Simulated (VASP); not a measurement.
Write the native input for VASP 6.6.1 that does the following.

- Task: single point
- Functional: r2SCAN
- Potentials or basis: VASP PAW PBE potentials, release 64 (Ti_sv, Te)
- Cutoff: 550 eV
- k mesh: 8 × 8 × 8
- Occupations: fermi-dirac, width 0.05 eV
- Spin: no spin polarisation
- Hubbard terms: Ti d U = 2.0 eV
- Dipole correction: no
- Further INCAR settings: ALGO = Normal; EDIFF = 1e-06; NBANDS = 16

Crystal: TiTe.

```xyz
2
Lattice="0.0000 3.0501 3.0501 3.0501 0.0000 3.0501 3.0501 3.0501 0.0000" Properties=species:S:1:pos:R:3 pbc="T T T"
Ti    3.0501    3.0501    3.0501
Te    0.0000    0.0000    0.0000
```

These files were run (other wordings do the same):

POSCAR

```
TiTe
1.0
    0.0000000000      3.0500668100      3.0500668100
    3.0500668100      0.0000000000      3.0500668100
    3.0500668100      3.0500668100      0.0000000000
Ti Te
1 1
Direct
    0.5000000000      0.5000000000      0.5000000000
    0.0000000000      0.0000000000      0.0000000000
```

INCAR.step1

```
PREC = Accurate
ENCUT = 550
ISMEAR = -1
SIGMA = 0.05
LREAL = F
LASPH = T
NELM = 200
LMAXMIX = 4
LDAU = T
LDAUTYPE = 2
LDAUL = 2 -1
LDAUU = 2 0
LDAUJ = 0 0
NBANDS = 16
GGA = PE
ALGO = Normal
EDIFF = 1E-5
LWAVE = T
LCHARG = F
GGA_COMPAT = F
```

INCAR.step2

```
PREC = Accurate
ENCUT = 550
EDIFF = 1E-6
ISMEAR = -1
SIGMA = 0.05
LREAL = F
LASPH = T
NELM = 200
ALGO = Normal
ISIF = 2
LWAVE = F
LCHARG = F
LMAXMIX = 4
LDAU = T
LDAUTYPE = 2
LDAUL = 2 -1
LDAUU = 2 0
LDAUJ = 0 0
LDAUPRINT = 1
METAGGA = R2SCAN
LMIXTAU = T
NBANDS = 16
ISTART = 1
GGA_COMPAT = F
```

KPOINTS

```
Automatic mesh
0
Gamma
  8 8 8
```

Potentials or basis: VASP PAW PBE potentials, release 64 (Ti_sv, Te).

Run with:

```sh
$ cat potpaw_PBE.64/Ti_sv/POTCAR potpaw_PBE.64/Te/POTCAR > POTCAR
$ cp INCAR.step1 INCAR
$ mpirun -np 1 vasp_std > vasp.out
$ cp INCAR.step2 INCAR
$ mpirun -np 1 vasp_std > vasp.out
```

It gave:

```
Pressure               : -10.4 GPa
Band gap on the k mesh : zero (bands 9 and 10 overlap by 0.79 eV)
```

Caveat: the cell stands under tension; the PAW data sets were made with another functional, which shifts forces and pressure a little; spin-orbit coupling is left out, which moves the levels of the heavy elements; U without spin polarisation on a metal has little footing; the U is typed as a test and isn't derived for this compound.

It took 110 s on 1 thread of Intel Xeon 8481C, on a shared host, peak memory 0.23 GiB.
